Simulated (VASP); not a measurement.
Ga2SiS, 4 atoms in the cell. It takes space group P-6m2 (No. 187, hexagonal). Conventional cell: a = 4.824 Å, b = 4.824 Å, c = 4.031 Å, α = 90.00°, β = 90.00°, γ = 120.00°. Within 2.8 Å of Ga (site symmetry -6m2) lie 2 Ga at 2.02 Å and 3 S at 2.79 Å. Ga (site symmetry -6m2) has 2 Ga at 2.02 Å and 3 Si at 2.79 Å within 2.8 Å. Within 3.7 Å of Si (site symmetry -6m2) lie 9 Ga at 2.79 to 3.44 Å and 6 S at 3.44 Å. S (site symmetry -6m2) has 9 Ga at 2.79 to 3.44 Å and 6 Si at 3.44 Å within 3.7 Å. The cell was generated, and may not be a known phase.

| Quantity | Value |
| --- | --- |
| Program | VASP 6.6.1 |
| Task | relaxation of cell and atoms |
| Functional | PBE |
| Potentials or basis | VASP PAW PBE potentials, release 64 (Ga_d, Si, S) |
| Cutoff | 500 eV |
| k mesh | 4 × 4 × 4 |
| Occupations | gaussian, width 0.15 eV |
| Spin | no spin polarisation |
| Dipole correction | no |
| Further INCAR settings | ALGO = Normal; EDIFF = 1e-07; IBRION = 2; EDIFFG = -0.08; NSW = 36; ISIF = 3 |

Potentials or basis: VASP PAW PBE potentials, release 64 (Ga_d, Si, S).

Run with:

```console
$ cat potpaw_PBE.64/Ga_d/POTCAR potpaw_PBE.64/Si/POTCAR potpaw_PBE.64/S/POTCAR > POTCAR
$ mpirun -np 1 vasp_std > vasp.out
```

Hardware: 1 thread of Intel Xeon 8259CL (shared host).

Task: How long does it take, and how much memory?

Result: It took 4.9 min on 1 thread of Intel Xeon 8259CL, with other jobs on the host, peak memory 0.21 GiB. Counts: scf iterations 118, k points 12, ion steps 11.
